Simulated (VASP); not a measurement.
# CuSi16C16 (a cell with a defect) in VASP: single point with LDA

Aim: the single point of CuSi16C16 (a cell with a defect) with LDA.

All numbers are computed with VASP 6.6.1; they aren't measurements. Logs are shortened: lines on timing, memory, paths and dates and some standing lists are left out, and cuts for length are marked.

## Step 1: The cell of the first run

The cell holds a defect, 33 atoms: a = 6.188 Å, b = 6.188 Å, c = 10.129 Å, α = 90.00°, β = 90.00°, γ = 120.00°.

## Step 2: Single point, LDA

Contents of INCAR:

```
SYSTEM = CuSi16C16
PREC = Accurate
ENCUT = 520
EDIFF = 1E-6
ISMEAR = -1
SIGMA = 0.01
LREAL = Auto
LASPH = .TRUE.
NELM = 120
ALGO = Normal
ISIF = 2
LWAVE = .FALSE.
LCHARG = .TRUE.
LELF = .TRUE.
LVHAR = .TRUE.
NELECT = 138.0
NBANDS = 92
GGA_COMPAT = .FALSE.
```

Contents of KPOINTS:

```
Automatic mesh
0
Gamma
  1 1 1
  0.25 0.25 0.25
```

Contents of POSCAR:

```
CuSi16C16
1.0
    6.1879230300      0.0000000600      0.0000000000
   -3.0939615600      5.3588985100      0.0000000000
    0.0000000000      0.0000000000     10.1287833600
Si C Cu
16 16 1
Direct
    0.3396435300      0.1611992000      0.9451486300
    0.1651649900      0.3345518000      0.4374106100
   -0.0076195300     -0.0155405700      0.6815717400
   -0.0019878100      0.0005995300      0.1904130600
    0.3418877400      0.6785102400      0.9455640000
    0.1654873600      0.8349630300      0.4363740400
   -0.0066797500      0.5058644000      0.6808289100
   -0.0017205300      0.5009646400      0.1902385600
    0.8216246300      0.1581974000      0.9456191300
    0.6645995600      0.3343382700      0.4363235700
    0.4990910300      0.0001079700      0.6836374400
    0.4980740400      0.0012940800      0.1948318000
    0.8350857300      0.6653039800      0.9402255000
    0.6646660100      0.8352119600      0.4366977700
    0.5147306500      0.5067951500      0.6815951700
    0.4988577200      0.5015812600      0.1903775800
    0.3393386700      0.1601294000      0.7498844900
    0.1643309400      0.3352479400      0.2511170400
   -0.0012252400     -0.0003160600      0.4990251600
   -0.0011835200     -0.0028223000      0.0034657500
    0.3442697700      0.6787043500      0.7496071800
    0.1632908100      0.8347227000      0.2513093500
   -0.0013113600      0.5009037500      0.4985214400
   -0.0003497000      0.5002416800      0.0034004000
    0.8206837800      0.1549393300      0.7493761400
    0.6646587700      0.3362876100      0.2512466900
    0.4990169300      0.0011572400      0.4993007300
    0.4996862600      0.0006081100      0.0093656700
    0.8351188100      0.6643343000      0.7523417900
    0.6643222000      0.8352831900      0.2514845900
    0.5000752900      0.5013622200      0.4990055600
    0.5034544500      0.5022785200      0.0034875400
    0.1642021400      0.3351740400      0.8135301100
```

Potentials or basis: VASP PAW LDA potentials, release 64 (Si, C, Cu).

Run with:

```bash
$ cat potpaw_LDA.64/Si/POTCAR potpaw_LDA.64/C/POTCAR potpaw_LDA.64/Cu/POTCAR > POTCAR
$ mpirun -np 1 vasp_std > vasp.out
```

OUTCAR:

```text
SYSTEM = CuSi16C16
   PREC = Accurate
   ENCUT = 520
   EDIFF = 1E-6
   ISMEAR = -1
   LREAL = Auto
   LASPH = .TRUE.
   NELM = 120
   ISIF = 2
   NELECT = 138.0

 ion  position               nearest neighbor table
   1  0.340  0.161  0.945-  28 1.84  20 1.92  32 1.92  17 1.98  33 2.30   9 2.99   5 2.99  12 3.05
                            16 3.08   4 3.09  13 3.09  13 3.10
   2  0.165  0.335  0.437-  18 1.89  23 1.89  19 1.90  31 1.90   8 3.08  16 3.08   7 3.08   4 3.08
                            10 3.09   6 3.09  14 3.09  14 3.09   6 3.10  10 3.10  15 3.10   3 3.10
   3  0.992  0.984  0.682-  19 1.85  29 1.86  25 1.96  17 1.98  33 2.31  15 2.96   7 2.96   6 3.03
                            14 3.04  11 3.09  11 3.10   2 3.10  13 3.13
   4  0.998  0.001  0.190-  22 1.88  30 1.89  20 1.89  18 1.90   9 3.06   6 3.06  14 3.07   2 3.08
                             1 3.09  16 3.09  12 3.09   8 3.09   8 3.10  12 3.10  16 3.10  13 3.11
   5  0.342  0.679  0.946-  28 1.84  32 1.90  24 1.93  21 1.98  33 2.27   9 2.97   1 2.99  16 3.06
                            12 3.06   8 3.09  13 3.09  13 3.10
   6  0.165  0.835  0.436-  22 1.87  19 1.89  27 1.90  23 1.90  12 3.03   3 3.03   7 3.04   4 3.06
                             8 3.07  11 3.08  14 3.09  10 3.09   2 3.09   2 3.10  10 3.10  14 3.10
   7  0.993  0.506  0.681-  29 1.85  23 1.85  25 2.00  21 2.01  33 2.27  15 2.96   3 2.96  10 3.04
                             6 3.04   2 3.08  11 3.09  11 3.09  13 3.13
   8  0.998  0.501  0.190-  18 1.88  26 1.89  24 1.89  22 1.89  10 3.07   6 3.07   2 3.08  13 3.08
                             9 3.08   5 3.09  16 3.09   4 3.09  12 3.09  12 3.09   4 3.10  16 3.10
   9  0.822  0.158  0.946-  28 1.84  20 1.91  24 1.92  25 1.99  33 2.27   5 2.97   1 2.99   4 3.06
[... 19 lines left out ...]
  21  0.344  0.679  0.750-  11 1.85  33 1.95  15 1.96   5 1.98   7 2.01
  22  0.163  0.835  0.251-   6 1.87   4 1.88  12 1.88   8 1.89
  23  0.999  0.501  0.499-   7 1.85   2 1.89   6 1.90  10 1.90
  24  1.000  0.500  0.003-  13 1.88   8 1.89   9 1.92   5 1.93
  25  0.821  0.155  0.749-  11 1.85  33 1.95   3 1.96   9 1.99   7 2.00
  26  0.665  0.336  0.251-  10 1.87  16 1.88  12 1.88   8 1.89
  27  0.499  0.001  0.499-  11 1.87  14 1.89  10 1.90   6 1.90
  28  0.500  0.001  0.009-   1 1.84   9 1.84   5 1.84  12 1.88
  29  0.835  0.664  0.752-   7 1.85   3 1.86  15 1.86  13 1.90
  30  0.664  0.835  0.251-  12 1.87  14 1.88   4 1.89  16 1.89
  31  0.500  0.501  0.499-  15 1.85  10 1.89  14 1.90   2 1.90
  32  0.503  0.502  0.003-  13 1.89  16 1.89   5 1.90   1 1.92
  33  0.164  0.335  0.814-  21 1.95  25 1.95  17 1.98   7 2.27   9 2.27   5 2.27   1 2.30  15 2.31
                             3 2.31

  LATTYP: Found a hexagonal cell.
 ALAT       =     6.1879230300
 C/A-ratio  =     1.6368631786

  Lattice vectors:

 A1 = (   6.1879230300,   0.0000000600,   0.0000000000)
 A2 = (  -3.0939615600,   5.3588985100,   0.0000000000)
 A3 = (   0.0000000000,   0.0000000000,  10.1287833600)

Analysis of symmetry for initial positions (statically):
=====================================================================
 Subroutine PRICEL returns:
 Original cell was already a primitive cell.

 Routine SETGRP: Setting up the symmetry group for a
[... 180 lines left out ...]
   IALGO  =     38    algorithm
   IMIX   =      4    mixing-type and parameters
     AMIX     =   0.40;   BMIX     =  1.00
     AMIX_MAG =   1.60;   BMIX_MAG =  1.00
  volume/ion in A,a.u.               =      10.18        68.68
  Fermi-wavevector in a.u.,A,eV,Ry     =   1.217051  2.299892 20.153114  1.481212
  Thomas-Fermi vector in A             =   2.352384
   LORBIT       =      0    0 simple, 1 ext, 2 COOP (PROOUT), +10 PAW based schemes
   GGA     = CA    functional components
   LHFCALC =     F    Hartree Fock is set to
   AEXX    =    0.0000 exact exchange contribution
   IVDW    =     0    specifies the selected vdW correction
   LEPSILON=     F    determine dielectric tensor
   LRPA    =     F    only Hartree local field effects (RPA)
 non-spin polarized calculation
  energy-cutoff  :      520.00
  volume of cell :      335.88
 maximum number of plane-waves:      9024
 NGX is ok and might be reduce to    48

 number of electron     137.9999999 magnetization

 Free energy of the ion-electron system (eV)
  ---------------------------------------------------
  ext. energy  EPLUGINS =         0.00000000
  ---------------------------------------------------
  free energy    TOTEN  =      -282.01915176 eV

  energy without entropy =     -282.01915176  energy(sigma->0) =     -282.01915176

 E-fermi :   8.1488     XC(G=0): -11.6768

 val. band max:        7.8740764329   @ k =  -0.2500   0.5000   0.2500
 cond. band min:      11.3163117703   @ k =   0.5000  -0.2500   0.2500
 fundamental gap:      3.4422353374
 Fermi energy:         8.1487994332

 k-point     1 :       0.2500    0.2500    0.2500
  band No.  band energies     occupation
      1      -6.2964      2.00000
      2      -5.6587      2.00000
      3      -5.3115      2.00000
      4      -5.2366      2.00000
      5      -4.6832      2.00000
      6      -4.6382      2.00000
[... 493 lines left out ...]
     80      13.7011      0.00000
     81      13.8340      0.00000
 [bands above 81 left out]

------------------------ aborting loop because EDIFF is reached ----------------------------------------

  FORCE on cell =-STRESS in cart. coord.  units (eV):
  Direction    XX          YY          ZZ          XY          YZ          ZX
  --------------------------------------------------------------------------------------
  -------------------------------------------------------------------------------------
  Total      -18.7631606    -19.8831417     -8.4593077     -0.9383391     -0.1410953      0.1658682
  in kB      -89.5032607    -94.8457489    -40.3522436     -4.4760267     -0.6730471      0.7912178
  external PRESSURE =     -74.9004177 kB  Pullay stress =       0.0000000 kB

 VOLUME and BASIS-vectors are now :
 -----------------------------------------------------------------------------
  energy-cutoff  :      520.00
  volume of cell :      335.88
      direct lattice vectors                 reciprocal lattice vectors
     6.187923030  0.000000060  0.000000000     0.161605112  0.093302757  0.000000000
    -3.093961560  5.358898510  0.000000000    -0.000000002  0.186605511  0.000000000
     0.000000000  0.000000000 10.128783360     0.000000000  0.000000000  0.098728541

 POSITION                                       TOTAL-FORCE (eV/Angst)
 -----------------------------------------------------------------------------------
      1.60294      0.86385      9.57321        -0.190856      0.102398     -0.054997
     -0.01306      1.79283      4.43044         0.103865     -0.059408     -0.006155
      3.09489      5.27562      6.90349         0.078507      0.017716      0.046774
      6.17377      0.00321      1.92865        -0.080447      0.062493     -0.027505
      0.01629      3.63607      9.57741        -0.152919     -0.022658     -0.041057
     -1.55932      4.47448      4.41994         0.102894     -0.053041     -0.007423
[... 25 lines left out ...]
      1.56131      2.69166      0.03532         0.065475     -0.123151      0.000861
     -0.02095      1.79616      8.24007         0.176552     -0.106763     -0.151772
 -----------------------------------------------------------------------------------
    total drift:                                0.050353     -0.032357     -0.034940

  FREE ENERGIE OF THE ION-ELECTRON SYSTEM (eV)
  ---------------------------------------------------
  free  energy   TOTEN  =      -282.0191517553 eV

  energy  without entropy=     -282.0191517553  energy(sigma->0) =     -282.01915176
```

stdout:

```text
POSCAR found type information on POSCAR SiC Cu
 POSCAR found :  3 types and      33 ions
 scaLAPACK will be used
 LDA part: xc-table for (Slater(with rela. corr.)+CA(PZ))
 , standard interpolation
 POSCAR, INCAR and KPOINTS ok, starting setup
 FFT: planning ... GRIDC
 FFT: planning ... GRID_SOFT
 FFT: planning ... GRID
 WAVECAR not read
 entering main loop
 the old and the new charge density differ
 old charge density:   139.00000 new  138.00000
    0.380E+01
```

Run time: 7.8 min. Hardware: 1 thread of Intel Xeon 8481C, shared host; peak memory 0.4 GiB.

What came out:

| Quantity | Value |
| --- | --- |
| Free energy | -282.0192 eV |
| Largest force | 0.437 eV/Å |

Forces on the atoms (eV/Å):
```
Si  -0.191  0.102 -0.055
Si   0.104 -0.059 -0.006
Si   0.079  0.018  0.047
Si  -0.080  0.062 -0.028
Si  -0.153 -0.023 -0.041
Si   0.103 -0.053 -0.007
Si   0.147 -0.079  0.057
Si  -0.083  0.068 -0.008
Si  -0.042  0.123 -0.047
Si   0.102 -0.048 -0.005
Si   0.163 -0.082 -0.005
Si  -0.096  0.072 -0.046
Si  -0.122  0.078  0.004
Si   0.107 -0.051 -0.014
Si   0.039 -0.046  0.048
Si  -0.085  0.061 -0.023
C   -0.359  0.212  0.132
C    0.165 -0.102  0.006
C   -0.090  0.034  0.009
C    0.081 -0.021  0.002
C   -0.284 -0.141  0.041
C    0.168 -0.080  0.004
C   -0.077  0.047  0.041
C    0.085 -0.037 -0.042
C   -0.021  0.332  0.083
C    0.156 -0.118  0.014
C   -0.088  0.017  0.016
C    0.075 -0.060  0.009
C   -0.151  0.078 -0.058
C    0.172 -0.101  0.006
C   -0.064  0.026  0.018
C    0.065 -0.123  0.001
Cu   0.177 -0.107 -0.152
```

Caveat: the k points lie up to 0.59 Å⁻¹ apart; the cell carries a net charge on a neutralising background, which shifts energy and pressure; the cell is charged against a uniform background, so pressure and absolute levels hang on convention.
